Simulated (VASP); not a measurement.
# MgRe (P3m1) in VASP: relaxation of cell and atoms with PBE

Aim: the relaxation of cell and atoms of MgRe with PBE.

Program: VASP 6.6.1. These are calculated values, not measurements. Logs are shortened: lines on timing, memory, paths and dates and some standing lists are left out, and cuts for length are marked.

### Step 1. The cell of the first run

The structure is trigonal, space group P3m1 (No. 156). Conventional cell: a = 3.593 Å, b = 3.593 Å, c = 3.731 Å, α = 90.00°, β = 90.00°, γ = 120.00°. Mg (site symmetry 3m) has 3 Re at 2.18 Å within 2.9 Å. Within 2.9 Å of Re (site symmetry 3m) lie 3 Mg at 2.18 Å.

The cell was generated, and may not be a known phase.

### Step 2. Relaxation of cell and atoms, PBE

Input file INCAR:

```
  PREC = Accurate
  ENCUT = 600
  EDIFF = 1E-7
  ISMEAR = 0
  SIGMA = 0.2
  LREAL = F
  LASPH = T
  NELM = 120
  ALGO = Normal
  ISIF = 3
  LWAVE = F
  LCHARG = F
  GGA = PE
  IBRION = 2
  NSW = 36
  EDIFFG = -0.08
  GGA_COMPAT = F
  NELMIN = 4
```

Input file KPOINTS:

```
Automatic mesh
0
Gamma
  6 6 5
```

Input file POSCAR:

```
MgRe
1.0
    3.5934211600      0.0000000000      0.0000000000
   -1.7967105800      3.1119940100      0.0000000000
    0.0000000000      0.0000000000      3.7306002300
Mg Re
1 1
Direct
    0.3333333300      0.6666666700      0.3704598800
    0.6666666700      0.3333333300      0.5511932700
```

Potentials or basis: VASP PAW PBE potentials, release 64 (Mg, Re).

The run is started by

```sh
cat potpaw_PBE.64/Mg/POTCAR potpaw_PBE.64/Re/POTCAR > POTCAR
mpirun -np 1 vasp_std > vasp.out
```

OUTCAR:

```text
PREC = Accurate
   ENCUT = 600
   EDIFF = 1E-7
   ISMEAR = 0
   LREAL = F
   LASPH = T
   NELM = 120
   ISIF = 3
   GGA = PE
   IBRION = 2
   NSW = 36
   EDIFFG = -0.08
   NELMIN = 4

 ion  position               nearest neighbor table
   1  0.333  0.667  0.370-   2 2.18   2 2.18   2 2.18
   2  0.667  0.333  0.551-   1 2.18   1 2.18   1 2.18

  LATTYP: Found a hexagonal cell.
 ALAT       =     3.5934211600
 C/A-ratio  =     1.0381750604

  Lattice vectors:

 A1 = (   3.5934211600,   0.0000000000,   0.0000000000)
 A2 = (  -1.7967105800,   3.1119940100,   0.0000000000)
 A3 = (   0.0000000000,   0.0000000000,   3.7306002300)

Analysis of symmetry for initial positions (statically):
=====================================================================
 Subroutine PRICEL returns:
 Original cell was already a primitive cell.

 Routine SETGRP: Setting up the symmetry group for a
 hexagonal supercell.

 Subroutine GETGRP returns: Found  6 space group operations
 (whereof  6 operations were pure point group operations)
 out of a pool of 24 trial point group operations.

The static configuration has the point symmetry C_3v.

Analysis of symmetry for dynamics (positions and initial velocities):
=====================================================================
 Subroutine PRICEL returns:
 Original cell was already a primitive cell.

 Routine SETGRP: Setting up the symmetry group for a
 hexagonal supercell.

 Subroutine GETGRP returns: Found  6 space group operations
 (whereof  6 operations were pure point group operations)
 out of a pool of 24 trial point group operations.

The dynamic configuration has the point symmetry C_3v.

 Subroutine INISYM returns: Found  6 space group operations
 (whereof  6 operations are pure point group operations),
 and found     1 'primitive' translations

----------------------------------------------------------------------------------------

                                     Primitive cell

  volume of cell :      41.7182

  direct lattice vectors                    reciprocal lattice vectors
     3.593421160  0.000000000  0.000000000     0.278286334  0.160668690  0.000000000
    -1.796710580  3.111994010  0.000000000     0.000000000  0.321337379  0.000000000
     0.000000000  0.000000000  3.730600230     0.000000000  0.000000000  0.268053380

  length of vectors
     3.593421160  3.593421159  3.730600230     0.321337379  0.321337379  0.268053380

  position of ions in fractional coordinates (direct lattice)
     0.333333330  0.666666670  0.370459880
     0.666666670  0.333333330  0.551193270

[... 77 lines left out ...]
   LREAL  =      F    real-space projection
   EDIFFG = -.8E-01   stopping-criterion for IOM
   NSW    =     36    number of steps for IOM
   IBRION =      2    ionic relax: 0-MD 1-quasi-New 2-CG
   NFREE  =      1    steps in history (QN), initial steepest desc. (CG)
   ISIF   =      3    stress and relaxation
   ISYM   =      2    0-nonsym 1-usesym 2-fastsym
   POTIM  = 0.5000    time-step for ionic-motion
   TEBEG  =    0.0;   TEEND  =   0.0 temperature during run
   PSTRESS=    0.0 pullay stress
   NELECT =       9.0000    total number of electrons
   NUPDOWN=      -1.0000    fix difference up-down
   EMIN   =  10.00;   EMAX   =-10.00  energy-range for DOS
   EFERMI =   0.00;   METHOD = LEGACY
   ISMEAR =     0;   SIGMA  =   0.20  broadening in eV -4-tet -1-fermi 0-gaus
   EFERMI_NEDOS =   21; number of points for ismear=-14 and -15
   IALGO  =     38    algorithm
   IMIX   =      4    mixing-type and parameters
     AMIX     =   0.40;   BMIX     =  1.00
     AMIX_MAG =   1.60;   BMIX_MAG =  1.00
  volume/ion in A,a.u.               =      20.86       140.76
  Fermi-wavevector in a.u.,A,eV,Ry     =   0.981855  1.855436 13.116537  0.964038
  Thomas-Fermi vector in A             =   2.112893
   LORBIT       =      0    0 simple, 1 ext, 2 COOP (PROOUT), +10 PAW based schemes
   GGA     = PE    functional components
   LHFCALC =     F    Hartree Fock is set to
   AEXX    =    0.0000 exact exchange contribution
   IVDW    =     0    specifies the selected vdW correction
   LEPSILON=     F    determine dielectric tensor
   LRPA    =     F    only Hartree local field effects (RPA)
 conjugate gradient relaxation of ions
 non-spin polarized calculation
 Gauss-broadening in eV      SIGMA  =   0.20
  energy-cutoff  :      600.00
  volume of cell :       41.72
 maximum number of plane-waves:      1413
 NGX is ok and might be reduce to    30

--------------------------------------- Ionic step        1  -------------------------------------------

 number of electron       9.0000000 magnetization

 Free energy of the ion-electron system (eV)
  ---------------------------------------------------
  ext. energy  EPLUGINS =         0.00000000
  ---------------------------------------------------
  free energy    TOTEN  =        -5.56794143 eV

  energy without entropy =       -5.48558043  energy(sigma->0) =       -5.52676093

------------------------ aborting loop because EDIFF is reached ----------------------------------------

  FORCE on cell =-STRESS in cart. coord.  units (eV):
  Direction    XX          YY          ZZ          XY          YZ          ZX
  --------------------------------------------------------------------------------------
  -------------------------------------------------------------------------------------
  Total       11.5238978     11.5238978     -1.0702757      0.0000000      0.0000000      0.0000000
  in kB      442.5724692    442.5724689    -41.1036748      0.0000000      0.0000000      0.0000000
  external PRESSURE =     281.3470878 kB  Pullay stress =       0.0000000 kB
[... 628 lines left out ...]
 k-point    24 :       0.1667    0.1667    0.4000
  band No.  band energies     occupation
      1      -0.0215      2.00000
      2       0.5377      2.00000
      3       1.5157      2.00000
      4       2.9933      1.97302
      5       3.6829      0.00771
      6       5.4367      0.00000
      7       8.2716      0.00000
      8      10.2891      0.00000

 [... further k-points ...]

[... ionic steps 4 to 12 ...]

--------------------------------------- Ionic step       13  -------------------------------------------

 number of electron       8.9999999 magnetization

------------------------ aborting loop because EDIFF is reached ----------------------------------------
[... 67 lines left out ...]
--------------------------------------- Ionic step       15  -------------------------------------------

 number of electron       8.9999999 magnetization

 Free energy of the ion-electron system (eV)
  ---------------------------------------------------
  ext. energy  EPLUGINS =         0.00000000
  ---------------------------------------------------
  free energy    TOTEN  =       -11.18000354 eV

  energy without entropy =      -11.08391278  energy(sigma->0) =      -11.13195816

 E-fermi :   2.6653     XC(G=0):  -9.9435

 val. band max:        2.6640405805   @ k =   0.0000   0.0000   0.2000
 cond. band min:       2.6800860432   @ k =   0.1667   0.1667   0.2000
 fundamental gap:      0.0160454627
 Fermi energy:         2.6652781835
[... 293 lines left out ...]
  FREE ENERGIE OF THE ION-ELECTRON SYSTEM (eV)
  ---------------------------------------------------
  free  energy   TOTEN  =       -11.1800035389 eV

  energy  without entropy=      -11.0839127801  energy(sigma->0) =      -11.13195816

 reached required accuracy - stopping structural energy minimisation
```

CONTCAR:

```text
MgRe
   1.00000000000000
     4.4203473655105068    0.0000000000000000    0.0000000000000000
    -2.2101736827552534    3.8281331103273617   -0.0000000000000000
    -0.0000000000000000   -0.0000000000000000    2.5136492291031134
  Mg              Re
     1     1
Direct
     0.3333333300000021    0.6666666699999979    0.2143200266704233
     0.6666666699999979    0.3333333300000021    0.7073331233295741

  0.00000000E+00  0.00000000E+00  0.00000000E+00
  0.00000000E+00  0.00000000E+00  0.00000000E+00
```

It took 91 s on 1 thread of Intel Xeon 8481C, shared host; peak memory 0.19 GiB.

What came out:

```yaml
Free_energy: -11.1800 eV
Relaxed_volume: 21.27 Å³/atom
Relaxed_cell: a = 4.420 Å, b = 4.420 Å, c = 2.514 Å, α = 90.00°, β = 90.00°, γ = 120.00°
Space_group_after_relaxing_to_0.1_Å: P-6m2 (No. 187)
Energy_gained_by_relaxing: 2806.0 meV/atom
Ionic_steps: 15
Pressure_after_relaxing: 0.0 GPa
Largest_force_after_relaxing: 0.054 eV/Å
Band_gap_on_the_k_mesh: zero (an odd number of electrons rules out a gap without spin polarisation)
```

Forces in eV/Å, atoms in the order of the input:
```
Mg   0.000  0.000 -0.054
Re   0.000  0.000  0.054
```

Stress tensor (GPa, compression positive):
```
-0.16  0.00  0.00
 0.00 -0.16  0.00
 0.00  0.00  0.19
```

Step by step:
```csv
step,energy change (eV),largest force (eV/Å),pressure (GPa),volume (Å³)
1,0.0000,6.6369,28.13,41.72
2,-2.4988,0.3163,-13.73,66.38
3,-2.7642,1.5183,-9.28,56.97
4,-4.1396,1.6205,-9.55,47.74
5,-5.3081,1.0899,6.34,38.38
6,-5.2421,0.8104,18.66,35.99
7,-5.3210,1.0142,9.70,37.61
8,-5.2761,0.1663,15.15,39.67
9,-5.4876,0.3644,10.51,38.65
10,-5.4688,0.0019,-8.37,46.94
11,-5.6064,0.1502,-0.43,42.35
12,-5.6064,0.1537,-0.25,42.27
13,-5.6112,0.0886,-0.16,42.59
14,-5.6113,0.0827,-0.15,42.62
15,-5.6121,0.0539,-0.04,42.54
```

Final structure:
```yaml
crystal:
  lattice:
    - [4.42035, 0.00000, 0.00000]
    - [-2.21017, 3.82813, 0.00000]
    - [0.00000, 0.00000, 2.51365]
  atoms:
    - { symbol: Mg, position: [0.33333, 0.66667, 0.21432] }
    - { symbol: Re, position: [0.66667, 0.33333, 0.70733] }
```

Levels at points of the mesh, in eV from the Fermi level:
```tsv
k point	band 2	band 3	band 4	band 5	band 6	band 7	band 8
(0.00, 0.00, 0.00)	-3.74	-1.72	-1.72	3.08	3.08	4.11	4.11
(0.50, 0.00, 0.00)	-3.70	-2.22	-0.75	-0.65	1.86	3.00	3.06
```

Caveat: a cell axis changed by over 15 % at a fixed basis, so the end point is rough; spin-orbit coupling is left out, which moves the levels of the heavy elements; the relaxation stopped at a loose force limit of 0.08 eV/Å, so its end isn't a converged minimum.
